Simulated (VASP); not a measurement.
# Co (P-3m1) in VASP: single point with PBEsol

Aim: the single point of Co with PBEsol.

Program: VASP 6.6.1. These are calculated values, not measurements. Logs are shortened: lines on timing, memory, paths and dates and some standing lists are left out, and cuts for length are marked.

## (1) The cell of the first run

It takes space group P-3m1 (No. 164, trigonal). Conventional cell: a = 2.487 Å, b = 2.487 Å, c = 4.063 Å, α = 90.00°, β = 90.00°, γ = 120.00°. Within 3.2 Å of Co (site symmetry 3m) lie 12 Co at 2.42 to 2.55 Å.

## (2) Single point, PBEsol

INCAR reads:

```
SYSTEM = Co
ALGO = Normal
EDIFF = 1E-6
ENCUT = 520
GGA = PS
ISIF = 2
ISMEAR = 1
LASPH = .True.
LCHARG = .False.
LREAL = .False.
LWAVE = .False.
NBANDS = 16
NELM = 100
PREC = Accurate
SIGMA = 0.05
```

KPOINTS reads:

```
k-points
0
Gamma
  24 24 12
  0 0 0
```

POSCAR reads:

```
Co
1.0
    2.4873648738      0.0000000000      0.0000000000
   -1.2436824369      2.1541211692      0.0000000000
    0.0000000000      0.0000000000      4.0632895034
Co
2
Direct
    0.3333333333      0.6666666667      0.7401390000
    0.6666666667      0.3333333333      0.2598610000
```

Potentials or basis: VASP PAW PBE potentials, release 64 (Co).

Started as:

```
cat potpaw_PBE.64/Co/POTCAR > POTCAR
mpirun -np 1 vasp_std > vasp.out
```

OUTCAR:

```text
SYSTEM = Co
   EDIFF = 1E-6
   ENCUT = 520
   GGA = PS
   ISIF = 2
   ISMEAR = 1
   LASPH = .True.
   LREAL = .False.
   NELM = 100
   PREC = Accurate

 ion  position               nearest neighbor table
   1  0.333  0.667  0.740-   2 2.42   2 2.42   2 2.42   2 2.55   2 2.55   2 2.55
   2  0.667  0.333  0.260-   1 2.42   1 2.42   1 2.42   1 2.55   1 2.55   1 2.55

  LATTYP: Found a hexagonal cell.
 ALAT       =     2.4873648738
 C/A-ratio  =     1.6335719565

  Lattice vectors:

 A1 = (   2.4873648738,   0.0000000000,   0.0000000000)
 A2 = (  -1.2436824369,   2.1541211692,   0.0000000000)
 A3 = (   0.0000000000,   0.0000000000,   4.0632895034)

Analysis of symmetry for initial positions (statically):
=====================================================================
 Subroutine PRICEL returns:
 Original cell was already a primitive cell.

 Routine SETGRP: Setting up the symmetry group for a
 hexagonal supercell.

 Subroutine GETGRP returns: Found 12 space group operations
 (whereof 12 operations were pure point group operations)
 out of a pool of 24 trial point group operations.

The static configuration has the point symmetry D_3d.

Analysis of symmetry for dynamics (positions and initial velocities):
=====================================================================
 Subroutine PRICEL returns:
 Original cell was already a primitive cell.

 Routine SETGRP: Setting up the symmetry group for a
 hexagonal supercell.

 Subroutine GETGRP returns: Found 12 space group operations
 (whereof 12 operations were pure point group operations)
 out of a pool of 24 trial point group operations.

The dynamic configuration has the point symmetry D_3d.

 Subroutine INISYM returns: Found 12 space group operations
 (whereof 12 operations are pure point group operations),
 and found     1 'primitive' translations

----------------------------------------------------------------------------------------

                                     Primitive cell

  volume of cell :      21.7715

  direct lattice vectors                    reciprocal lattice vectors
     2.487364874  0.000000000  0.000000000     0.402031889  0.232113220  0.000000000
    -1.243682437  2.154121169  0.000000000     0.000000000  0.464226439  0.000000000
     0.000000000  0.000000000  4.063289503     0.000000000  0.000000000  0.246106018

  length of vectors
     2.487364874  2.487364874  4.063289503     0.464226439  0.464226439  0.246106018

  position of ions in fractional coordinates (direct lattice)
     0.333333333  0.666666667  0.740139000
     0.666666667  0.333333333  0.259861000

  ion indices of the primitive-cell ions
   primitive index   ion index
                 1           1
                 2           2

----------------------------------------------------------------------------------------

 KPOINTS: k-points

Automatic generation of k-mesh.
 Grid dimensions read from file:
 generate k-points for:   24   24   12

 Generating k-lattice:

  Cartesian coordinates                     Fractional coordinates (reciprocal lattice)
     0.016751329  0.009671384  0.000000000     0.041666667  0.000000000  0.000000000
     0.000000000  0.019342768  0.000000000     0.000000000  0.041666667  0.000000000
     0.000000000  0.000000000  0.020508835     0.000000000  0.000000000  0.083333333

  Length of vectors
     0.019342768  0.019342768  0.020508835

  Shift w.r.t. Gamma in fractional coordinates (k-lattice)
     0.000000000  0.000000000  0.000000000

 Subroutine IBZKPT returns following result:
 ===========================================

 Found    667 irreducible k-points:

 Following reciprocal coordinates:
            Coordinates               Weight
  0.000000  0.000000  0.000000      1.000000
  0.041667 -0.000000  0.000000      6.000000
  0.083333  0.000000  0.000000      6.000000
  0.125000  0.000000  0.000000      6.000000
  0.166667  0.000000  0.000000      6.000000
  0.208333 -0.000000  0.000000      6.000000
[... 16 lines left out ...]
  0.416667  0.041667  0.000000     12.000000
  0.458333  0.041667  0.000000     12.000000
 [... further k-points ...]
   k-points           NKPTS =    667   k-points in BZ     NKDIM =    667   number of bands    NBANDS=     16
   number of dos      NEDOS =    301   number of ions     NIONS =      2
   total plane-waves  NPLWV =   9720
   dimension x,y,z NGX =    18 NGY =   18 NGZ =   30
   dimension x,y,z NGXF=    36 NGYF=   36 NGZF=   60
   ions per type =               2
   NGX,Y,Z   is equivalent  to a cutoff of  12.03, 12.03, 12.27 a.u.
   NGXF,Y,Z  is equivalent  to a cutoff of  24.06, 24.06, 24.55 a.u.
 SYSTEM =  Co
   PREC   = accura    normal or accurate (medium, high low for compatibility)
   ISTART =      0    job   : 0-new  1-cont  2-samecut
   ICHARG =      2    charge: 1-file 2-atom 10-const
   ISPIN  =      1    spin polarized calculation?
   LNONCOLLINEAR =      F non collinear calculations
   LSORBIT =      F    spin-orbit coupling
   LASPH  =      T    aspherical Exc in radial PAW
   ENCUT  =  520.0 eV  38.22 Ry    6.18 a.u.   4.62  4.62  7.56*2*pi/ulx,y,z
   NELM   =    100;   NELMIN=  2; NELMDL= -5     # of ELM steps
   EDIFF  = 0.1E-05   stopping-criterion for ELM
   LREAL  =      F    real-space projection
   EDIFFG = 0.1E-04   stopping-criterion for IOM
   NSW    =      0    number of steps for IOM
   IBRION =     -1    ionic relax: 0-MD 1-quasi-New 2-CG
   NFREE  =      0    steps in history (QN), initial steepest desc. (CG)
   ISIF   =      2    stress and relaxation
   ISYM   =      2    0-nonsym 1-usesym 2-fastsym
   POTIM  = 0.5000    time-step for ionic-motion
   TEBEG  =    0.0;   TEEND  =   0.0 temperature during run
   PSTRESS=    0.0 pullay stress
   NELECT =      18.0000    total number of electrons
   NUPDOWN=      -1.0000    fix difference up-down
   EMIN   =  10.00;   EMAX   =-10.00  energy-range for DOS
   EFERMI =   0.00;   METHOD = LEGACY
   ISMEAR =     1;   SIGMA  =   0.05  broadening in eV -4-tet -1-fermi 0-gaus
   EFERMI_NEDOS =   21; number of points for ismear=-14 and -15
   IALGO  =     38    algorithm
   IMIX   =      4    mixing-type and parameters
     AMIX     =   0.40;   BMIX     =  1.00
     AMIX_MAG =   1.60;   BMIX_MAG =  1.00
  volume/ion in A,a.u.               =      10.89        73.46
  Fermi-wavevector in a.u.,A,eV,Ry     =   1.536514  2.903591 32.121660  2.360875
  Thomas-Fermi vector in A             =   2.643152
   LORBIT       =      0    0 simple, 1 ext, 2 COOP (PROOUT), +10 PAW based schemes
   GGA     = PS    functional components
   LHFCALC =     F    Hartree Fock is set to
   AEXX    =    0.0000 exact exchange contribution
   IVDW    =     0    specifies the selected vdW correction
   LEPSILON=     F    determine dielectric tensor
   LRPA    =     F    only Hartree local field effects (RPA)
 non-spin polarized calculation
 Methfessel and Paxton  Order N= 1 SIGMA  =   0.05
  energy-cutoff  :      520.00
  volume of cell :       21.77
 maximum number of plane-waves:       602
   NGX =  9   NGY =  9   NGZ = 15

 number of electron      17.9999996 magnetization

 Free energy of the ion-electron system (eV)
  ---------------------------------------------------
  ext. energy  EPLUGINS =         0.00000000
  ---------------------------------------------------
  free energy    TOTEN  =       -14.95216419 eV

  energy without entropy =      -14.95194320  energy(sigma->0) =      -14.95209053

 E-fermi :   9.9452     XC(G=0): -13.5729

 val. band max:        9.9443024206   @ k =  -0.0833   0.3750   0.1667
 cond. band min:       9.9460918228   @ k =   0.2500   0.0833   0.5000
 fundamental gap:      0.0017894022
 Fermi energy:         9.9452232682

 k-point     1 :       0.0000    0.0000    0.0000
  band No.  band energies     occupation
      1       1.0872      2.00000
      2       5.2912      2.00000
      3       8.0773      2.00000
      4       8.1640      2.00000
      5       8.1640      2.00000
      6       8.4593      2.00000
[... 8 lines left out ...]
     15      34.8172      0.00000
     16      34.8830      0.00000

 k-point     2 :       0.0417   -0.0000    0.0000
  band No.  band energies     occupation
      1       1.1487      2.00000
      2       5.3317      2.00000
      3       8.0055      2.00000
      4       8.1940      2.00000
      5       8.2253      2.00000
      6       8.4415      2.00000
[... 8 lines left out ...]
     15      33.4887      0.00000
     16      33.9371      0.00000

 k-point     3 :       0.0833    0.0000    0.0000
  band No.  band energies     occupation
      1       1.3319      2.00000
      2       5.4491      2.00000
      3       7.8823      2.00000
      4       8.2823      2.00000
      5       8.3102      2.00000
      6       8.3959      2.00000
[... 8 lines left out ...]
     15      32.5624      0.00000
     16      32.6769      0.00000

 k-point     4 :       0.1250    0.0000    0.0000
  band No.  band energies     occupation
      1       1.6325      2.00000
      2       5.6296      2.00000
      3       7.7313      2.00000
      4       8.1864      2.00000
      5       8.3079      2.00000
      6       8.4241      2.00000
[... 8 lines left out ...]
     15      31.4409      0.00000
     16      32.0553      0.00000

 k-point     5 :       0.1667    0.0000    0.0000
  band No.  band energies     occupation
      1       2.0421      2.00000
      2       5.8472      2.00000
      3       7.5521      2.00000
      4       7.7952      2.00000
      5       8.2123      2.00000
      6       8.5699      2.00000
[... 8 lines left out ...]
     15      30.2684      0.00000
     16      31.6148      0.00000

 k-point     6 :       0.2083   -0.0000    0.0000
  band No.  band energies     occupation
      1       2.5479      2.00000
      2       6.0577      2.00000
      3       7.3007      2.00000
      4       7.5284      2.00000
      5       8.1289      2.00000
      6       8.5037      2.00000
[... 8 lines left out ...]
     15      29.1744      0.00000
     16      31.1068      0.00000

 k-point     7 :       0.2500    0.0000    0.0000
  band No.  band energies     occupation
      1       3.1293      2.00000
      2       6.2000      2.00000
      3       6.9992      2.00000
      4       7.4134      2.00000
      5       8.0852      2.00000
      6       8.4029      2.00000
[... 8 lines left out ...]
     15      28.1717      0.00000
     16      30.0383      0.00000

 k-point     8 :       0.2917   -0.0000    0.0000
  band No.  band energies     occupation
      1       3.7542      2.00000
      2       6.2302      2.00000
      3       6.7287      2.00000
      4       7.3872      2.00000
      5       8.1108      2.00000
      6       8.3020      2.00000
[... 8 lines left out ...]
     15      27.2743      0.00000
     16      28.4819      0.00000

 k-point     9 :       0.3333    0.0000    0.0000
  band No.  band energies     occupation
      1       4.3729      2.00000
      2       6.1691      2.00000
      3       6.5060      2.00000
      4       7.4201      2.00000
      5       8.2019      2.00000
      6       8.2103      2.00000
[... 8 lines left out ...]
     15      26.4991      0.00000
     16      27.0053      0.00000
[... 172 lines left out ...]
 k-point    19 :       0.2500    0.0417    0.0000
  band No.  band energies     occupation
      1       3.4790      2.00000
      2       6.2553      2.00000
      3       6.8512      2.00000
      4       7.3567      2.00000
      5       8.0859      2.00000
      6       8.3085      2.00000
[... 8 lines left out ...]
     15      27.0369      0.00000
     16      29.2774      0.00000

 k-point    20 :       0.2917    0.0417    0.0000
  band No.  band energies     occupation
      1       4.1068      2.00000
      2       6.2330      2.00000
      3       6.6097      2.00000
      4       7.3615      2.00000
      5       8.1363      2.00000
      6       8.2275      2.00000
[... 8 lines left out ...]
     15      26.2679      0.00000
     16      27.7624      0.00000

 k-point    21 :       0.3333    0.0417    0.0000
  band No.  band energies     occupation
      1       4.6961      2.00000
      2       6.1449      2.00000
      3       6.4163      2.00000
      4       7.4221      2.00000
      5       8.1249      2.00000
      6       8.2677      2.00000
[... 8 lines left out ...]
     15      25.6011      0.00000
     16      26.3318      0.00000

 k-point    22 :       0.3750    0.0417    0.0000
  band No.  band energies     occupation
      1       5.1756      2.00000
      2       6.0387      2.00000
      3       6.2717      2.00000
      4       7.5422      2.00000
      5       8.0729      2.00000
      6       8.2533      2.00000
[... 8 lines left out ...]
     15      24.9961      0.00000
     16      25.0508      0.00000

 k-point    23 :       0.4167    0.0417    0.0000
  band No.  band energies     occupation
      1       5.5011      2.00000
      2       5.9379      2.00000
      3       6.1756      2.00000
      4       7.6992      2.00000
      5       8.0376      2.00000
      6       8.1939      2.00000
[... 8 lines left out ...]
     15      23.8089      0.00000
     16      24.5617      0.00000

 k-point    24 :       0.4583    0.0417    0.0000
  band No.  band energies     occupation
      1       5.6864      2.00000
      2       5.8484      2.00000
      3       6.1275      2.00000
      4       7.8152      2.00000
      5       8.0209      2.00000
      6       8.1597      2.00000
[... 8 lines left out ...]
     15      22.9376      0.00000
     16      24.0970      0.00000

 [... further k-points ...]

------------------------ aborting loop because EDIFF is reached ----------------------------------------

  FORCE on cell =-STRESS in cart. coord.  units (eV):
  Direction    XX          YY          ZZ          XY          YZ          ZX
  --------------------------------------------------------------------------------------
  -------------------------------------------------------------------------------------
  Total       -2.8168564     -2.8168564     -3.1754401      0.0000000      0.0000000     -0.0000000
  in kB     -207.2945593   -207.2945593   -233.6829983      0.0000000      0.0000000     -0.0000000
  external PRESSURE =    -216.0907056 kB  Pullay stress =       0.0000000 kB

 VOLUME and BASIS-vectors are now :
 -----------------------------------------------------------------------------
  energy-cutoff  :      520.00
  volume of cell :       21.77
      direct lattice vectors                 reciprocal lattice vectors
     2.487364874  0.000000000  0.000000000     0.402031889  0.232113220  0.000000000
    -1.243682437  2.154121169  0.000000000     0.000000000  0.464226439  0.000000000
     0.000000000  0.000000000  4.063289503     0.000000000  0.000000000  0.246106018

 POSITION                                       TOTAL-FORCE (eV/Angst)
 -----------------------------------------------------------------------------------
     -0.00000      1.43608      3.00740         0.000000     -0.000000      0.513893
      1.24368      0.71804      1.05589        -0.000000      0.000000     -0.513893
 -----------------------------------------------------------------------------------
    total drift:                                0.000000     -0.000000     -0.000000

  FREE ENERGIE OF THE ION-ELECTRON SYSTEM (eV)
  ---------------------------------------------------
  free  energy   TOTEN  =       -14.9521641888 eV

  energy  without entropy=      -14.9519432016  energy(sigma->0) =      -14.95209053
```

Wall time 2.2 min (1 thread of Intel Xeon Platinum 8375C at 2.90GHz (Ice Lake), shared host); peak memory 0.3 GiB.

Results:

```
Free energy            : -14.9522 eV
Pressure               : -21.6 GPa
Largest force          : 0.514 eV/Å
Band gap on the k mesh : zero (band 9 reaches 10.27 eV, above the bottom of band 10 at 8.88 eV)
```

Forces in eV/Å, atoms in the order of the input:
```
Co   0.000  0.000  0.514
Co   0.000  0.000 -0.514
```

Caveat: the PAW data sets were made with another functional, which shifts forces and pressure a little; the run has no spin polarisation.
